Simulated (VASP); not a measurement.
# CeC (F-43m) in VASP: vibrations by perturbation theory with PBEsol

Aim: the vibrations by perturbation theory of CeC with PBEsol.

Program: VASP 6.6.1. These are calculated values, not measurements. Logs are shortened: lines on timing, memory, paths and dates and some standing lists are left out, and cuts for length are marked.

**1. The cell of the first run**

Symmetry: F-43m, No. 216, cubic system. Conventional cell: a = 5.422 Å, b = 5.422 Å, c = 5.422 Å, α = 90.00°, β = 90.00°, γ = 90.00°. Within 3.1 Å of Ce (site symmetry -43m) lie 4 C at 2.35 Å. C (site symmetry -43m) has 4 Ce at 2.35 Å within 3.1 Å.

**2. Vibrations by perturbation theory, PBEsol (phonons by finite displacements)**

The input, INCAR:

```
PREC     = Accurate       # precision mode
ENCUT    = 520            # plane-wave cutoff, eV
EDIFF    = 1E-8           # SCF threshold, eV
ISMEAR   = 0              # smearing method
SIGMA    = 0.15           # smearing width, eV
LREAL    = F              # projectors in reciprocal space
LASPH    = T              # aspherical terms in the spheres
NELM     = 60             # most SCF steps
ALGO     = Normal         # electronic algorithm
ISIF     = 2              # what is computed and relaxed
LWAVE    = F              # write WAVECAR
LCHARG   = F              # write CHGCAR
GGA      = PS             # functional
IBRION   = 8              # ionic algorithm
NSW      = 1              # ionic steps
```

The input, KPOINTS:

```
regular mesh
0
Gamma
  12 12 12
```

The input, POSCAR:

```
CeC
1.0
    0.0000000000      2.7112060769      2.7112060769
    2.7112060769      0.0000000000      2.7112060769
    2.7112060769      2.7112060769      0.0000000000
Ce C
1 1
Direct
    0.0000000000      0.0000000000      0.0000000000
    0.2500000000      0.2500000000      0.2500000000
```

Potentials or basis: VASP PAW PBE potentials, release 64 (Ce, C).

The run is started by

```
cat potpaw_PBE.64/Ce/POTCAR potpaw_PBE.64/C/POTCAR > POTCAR
mpirun -np 1 vasp_std > vasp.out
```

OUTCAR:

```text
PREC = Accurate
   ENCUT = 520
   EDIFF = 1E-8
   ISMEAR = 0
   LREAL = F
   LASPH = T
   NELM = 60
   ISIF = 2
   GGA = PS
   IBRION = 8
   NSW = 1

 ion  position               nearest neighbor table
   1  0.000  0.000  0.000-   2 2.35   2 2.35   2 2.35   2 2.35
   2  0.250  0.250  0.250-   1 2.35   1 2.35   1 2.35   1 2.35

  LATTYP: Found a face centered cubic cell.
 ALAT       =     5.4224121538

  Lattice vectors:

 A1 = (   0.0000000000,   2.7112060769,   2.7112060769)
 A2 = (   2.7112060769,   0.0000000000,   2.7112060769)
 A3 = (   2.7112060769,   2.7112060769,   0.0000000000)

Analysis of symmetry for initial positions (statically):
=====================================================================
 Subroutine PRICEL returns:
 Original cell was already a primitive cell.

 Routine SETGRP: Setting up the symmetry group for a
 face centered cubic supercell.

 Subroutine GETGRP returns: Found 24 space group operations
 (whereof 24 operations were pure point group operations)
 out of a pool of 48 trial point group operations.

The static configuration has the point symmetry T_d .

Analysis of symmetry for dynamics (positions and initial velocities):
=====================================================================
 Subroutine PRICEL returns:
 Original cell was already a primitive cell.

 Routine SETGRP: Setting up the symmetry group for a
 face centered cubic supercell.

 Subroutine GETGRP returns: Found 24 space group operations
 (whereof 24 operations were pure point group operations)
 out of a pool of 48 trial point group operations.

The dynamic configuration has the point symmetry T_d .

 Subroutine INISYM returns: Found 24 space group operations
 (whereof 24 operations are pure point group operations),
 and found     1 'primitive' translations

----------------------------------------------------------------------------------------

                                     Primitive cell

  volume of cell :      39.8582

  direct lattice vectors                    reciprocal lattice vectors
     0.000000000  2.711206077  2.711206077    -0.184419770  0.184419770  0.184419770
     2.711206077  0.000000000  2.711206077     0.184419770 -0.184419770  0.184419770
     2.711206077  2.711206077  0.000000000     0.184419770  0.184419770 -0.184419770

  length of vectors
     3.834224404  3.834224404  3.834224404     0.319424411  0.319424411  0.319424411

  position of ions in fractional coordinates (direct lattice)
     0.000000000  0.000000000  0.000000000
     0.250000000  0.250000000  0.250000000

  ion indices of the primitive-cell ions
   primitive index   ion index
                 1           1
                 2           2

----------------------------------------------------------------------------------------

 KPOINTS: regular mesh

Automatic generation of k-mesh.
 Grid dimensions read from file:
 generate k-points for:   12   12   12

 Generating k-lattice:

  Cartesian coordinates                     Fractional coordinates (reciprocal lattice)
    -0.015368314  0.015368314  0.015368314     0.083333333  0.000000000  0.000000000
     0.015368314 -0.015368314  0.015368314     0.000000000  0.083333333  0.000000000
     0.015368314  0.015368314 -0.015368314     0.000000000  0.000000000  0.083333333

  Length of vectors
     0.026618701  0.026618701  0.026618701

  Shift w.r.t. Gamma in fractional coordinates (k-lattice)
     0.000000000  0.000000000  0.000000000

 Subroutine IBZKPT returns following result:
 ===========================================

 Found     72 irreducible k-points:

 Following reciprocal coordinates:
            Coordinates               Weight
  0.000000  0.000000  0.000000      1.000000
  0.083333  0.000000  0.000000      8.000000
  0.166667  0.000000  0.000000      8.000000
  0.250000  0.000000  0.000000      8.000000
  0.333333  0.000000  0.000000      8.000000
  0.416667  0.000000  0.000000      8.000000
[... 16 lines left out ...]
  0.500000  0.166667  0.000000     24.000000
 -0.416667  0.166667  0.000000     24.000000
 [... further k-points ...]
   k-points           NKPTS =     72   k-points in BZ     NKDIM =     72   number of bands    NBANDS=     12
   number of dos      NEDOS =    301   number of ions     NIONS =      2
[... 19 lines left out ...]
   NSW    =      1    number of steps for IOM
   IBRION =      8    ionic relax: 0-MD 1-quasi-New 2-CG
   NFREE  =      0    steps in history (QN), initial steepest desc. (CG)
   ISIF   =      2    stress and relaxation
   ISYM   =      2    0-nonsym 1-usesym 2-fastsym
   POTIM  = 0.5000    time-step for ionic-motion
   TEBEG  =    0.0;   TEEND  =   0.0 temperature during run
   PSTRESS=    0.0 pullay stress
   NELECT =      16.0000    total number of electrons
   NUPDOWN=      -1.0000    fix difference up-down
   EMIN   =  10.00;   EMAX   =-10.00  energy-range for DOS
   EFERMI =   0.00;   METHOD = LEGACY
   ISMEAR =     0;   SIGMA  =   0.15  broadening in eV -4-tet -1-fermi 0-gaus
   EFERMI_NEDOS =   21; number of points for ismear=-14 and -15
   IALGO  =     38    algorithm
   IMIX   =      4    mixing-type and parameters
     AMIX     =   0.40;   BMIX     =  1.00
     AMIX_MAG =   1.60;   BMIX_MAG =  1.00
  volume/ion in A,a.u.               =      19.93       134.49
  Fermi-wavevector in a.u.,A,eV,Ry     =   1.207653  2.282134 19.843099  1.458427
  Thomas-Fermi vector in A             =   2.343285
   LORBIT       =      0    0 simple, 1 ext, 2 COOP (PROOUT), +10 PAW based schemes
   GGA     = PS    functional components
   LHFCALC =     F    Hartree Fock is set to
   AEXX    =    0.0000 exact exchange contribution
   IVDW    =     0    specifies the selected vdW correction
   LEPSILON=     F    determine dielectric tensor
   LRPA    =     F    only Hartree local field effects (RPA)
 non-spin polarized calculation
 Gauss-broadening in eV      SIGMA  =   0.15
  energy-cutoff  :      520.00
  volume of cell :       39.86
 maximum number of plane-waves:      1090
 NGX is ok and might be reduce to    30
   NGX = 15   NGY = 15   NGZ = 15

--------------------------------------- Ionic step        1  -------------------------------------------

 number of electron      15.9999999 magnetization

 Free energy of the ion-electron system (eV)
  ---------------------------------------------------
  ext. energy  EPLUGINS =         0.00000000
  ---------------------------------------------------
  free energy    TOTEN  =       -15.84893732 eV

  energy without entropy =      -15.84718653  energy(sigma->0) =      -15.84806192

 E-fermi :   6.0912     XC(G=0): -10.5141

 val. band max:        6.0739458509   @ k =   0.0000   0.0000   0.0000
 cond. band min:       6.1713989504   @ k =   0.0833   0.0000   0.0000
 fundamental gap:      0.0974530995
 Fermi energy:         6.0912300078

 k-point     1 :       0.0000    0.0000    0.0000
  band No.  band energies     occupation
      1     -27.8391      2.00000
      2     -10.1187      2.00000
      3     -10.1187      2.00000
      4     -10.1187      2.00000
      5      -2.7021      2.00000
      6       3.9002      2.00000
      7       3.9002      2.00000
      8       3.9002      2.00000
      9       6.0739      1.12945
     10       6.8935      0.00000
     11       6.8935      0.00000
     12       6.8935      0.00000
[... 331 lines left out ...]
 k-point    24 :      -0.4167    0.1667    0.0000
  band No.  band energies     occupation
      1     -27.6849      2.00000
      2     -11.4338      2.00000
      3     -10.5633      2.00000
      4     -10.3490      2.00000
      5      -1.4109      2.00000
      6       4.4023      2.00000
      7       4.8376      2.00000
      8       5.3606      2.00000
      9       6.6636      0.00000
     10       6.8232      0.00000
     11       6.8234      0.00000
     12       6.9227      0.00000

 [... further k-points ...]
[... 5 lines left out ...]
  --------------------------------------------------------------------------------------
  -------------------------------------------------------------------------------------
  Total       -0.0087663     -0.0087663     -0.0087663      0.0000000      0.0000000      0.0000000
  in kB       -0.3523798     -0.3523798     -0.3523798      0.0000000      0.0000000      0.0000000
  external PRESSURE =      -0.3523798 kB  Pullay stress =       0.0000000 kB

 VOLUME and BASIS-vectors are now :
 -----------------------------------------------------------------------------
  energy-cutoff  :      520.00
  volume of cell :       39.86
      direct lattice vectors                 reciprocal lattice vectors
     0.000000000  2.711206077  2.711206077    -0.184419770  0.184419770  0.184419770
     2.711206077  0.000000000  2.711206077     0.184419770 -0.184419770  0.184419770
     2.711206077  2.711206077  0.000000000     0.184419770  0.184419770 -0.184419770

 POSITION                                       TOTAL-FORCE (eV/Angst)
 -----------------------------------------------------------------------------------
      0.00000      0.00000      0.00000         0.000000      0.000000      0.000000
      1.35560      1.35560      1.35560        -0.000000     -0.000000     -0.000000
 -----------------------------------------------------------------------------------
    total drift:                                0.000000      0.000000      0.000000

  FREE ENERGIE OF THE ION-ELECTRON SYSTEM (eV)
  ---------------------------------------------------
  free  energy   TOTEN  =       -15.8489373160 eV

  energy  without entropy=      -15.8471865278  energy(sigma->0) =      -15.84806192

[... ionic steps 2 to 3 ...]

--------------------------------------- Ionic step        4  -------------------------------------------

------------------------ aborting loop because EDIFF is reached ----------------------------------------

[... ionic steps 5 to 6 ...]

--------------------------------------- Ionic step        7  -------------------------------------------

 Free energy of the ion-electron system (eV)
  ---------------------------------------------------
  ---------------------------------------------------
  free energy    TOTEN  =        -0.11982818 eV

  energy without entropy =       -0.11982818

------------------------ aborting loop because EDIFF is reached ----------------------------------------

 INTERNAL STRAIN TENSOR  FOR ION    2  DIRECTION 1   (eV/Angst):
 -----------------------------------------------------------------------------
    -0.00030  0.00000  0.00000
     0.00000  0.00281 -4.70935
     0.00000 -4.70935  0.00281

 INTERNAL STRAIN TENSOR FOR ION    2 for displacements in x,y,z  (eV/Angst):
          X           Y           Z          XY          YZ          ZX
  --------------------------------------------------------------------------------
  x     0.00000    -0.00000    -0.00000     0.00000    -4.70935     0.00000
  y     0.00000    -0.00000     0.00000     0.00000     0.00000    -4.70935
  z    -0.00000    -0.00000     0.00000    -4.70935     0.00000     0.00000

 SECOND DERIVATIVES (NOT SYMMETRIZED)
 ------------------------------------
               1X          1Y          1Z          2X          2Y          2Z
  1X    -5.750895    0.000000    0.000000    5.750895    0.000000    0.000000
  1Y     0.000000   -5.750895    0.000000    0.000000    5.750895    0.000000
  1Z     0.000000    0.000000   -5.750895    0.000000    0.000000    5.750895
  2X     5.732655    0.000000    0.000000   -5.732655    0.000000    0.000000
  2Y     0.000000    5.732655    0.000000    0.000000   -5.732655    0.000000
  2Z     0.000000    0.000000    5.732655    0.000000    0.000000   -5.732655

 Eigenvectors and eigenvalues of the dynamical matrix
 ----------------------------------------------------

   1 f  =   11.255195 THz    70.718476 2PiTHz  375.432895 cm-1    46.547726 meV
             X         Y         Z           dx          dy          dz
      0.000000  0.000000  0.000000     0.000000    0.000000   -0.281400
      1.355603  1.355603  1.355603     0.000000    0.000000    0.959591
[... 21 lines left out ...]
   6 f/i=    0.004827 THz     0.030332 2PiTHz    0.161026 cm-1     0.019965 meV
             X         Y         Z           dx          dy          dz
      0.000000  0.000000  0.000000    -0.080481   -0.945557    0.142337
      1.355603  1.355603  1.355603    -0.023601   -0.277284    0.041740

--------------------------------------------------------------------------------------------------------

 ELASTIC MODULI CONTR FROM IONIC RELAXATION (kBar)
 Direction    XX          YY          ZZ          XY          YZ          ZX
 --------------------------------------------------------------------------------
 XX          -0.0000     -0.0000     -0.0000     -0.0000      0.0000      0.0000
 YY          -0.0000     -0.0000     -0.0000     -0.0000     -0.0000     -0.0000
 ZZ          -0.0000     -0.0000     -0.0000      0.0000     -0.0000      0.0000
 XY          -0.0000     -0.0000      0.0000   -165.6720      0.0000      0.0000
 YZ           0.0000     -0.0000     -0.0000      0.0000   -165.6720      0.0000
 ZX           0.0000     -0.0000      0.0000      0.0000      0.0000   -165.6720
 --------------------------------------------------------------------------------
```

It took 36 min on 1 thread of Intel Xeon Platinum 8259CL at 2.50GHz (Skylake/Cascade Lake), shared host; peak memory 0.47 GiB.

Results:

| Property | Result |
| --- | --- |
| Highest phonon frequency at Γ, LO-TO splitting left out | 375 cm⁻¹ |

Phonon frequencies in cm⁻¹ (negative: imaginary):
```tsv
q point	frequencies
(0.000, 0.000, 0.000)	0 0 0 375 375 375
```

Caveat: the cell differs from its parent crystal (phonons by finite displacements); the PAW data sets were made with another functional, which shifts forces and pressure a little; spin-orbit coupling is left out, which moves the levels of the heavy elements; without U or exact exchange the f levels are misplaced, which can close gaps and shift moments and volumes.
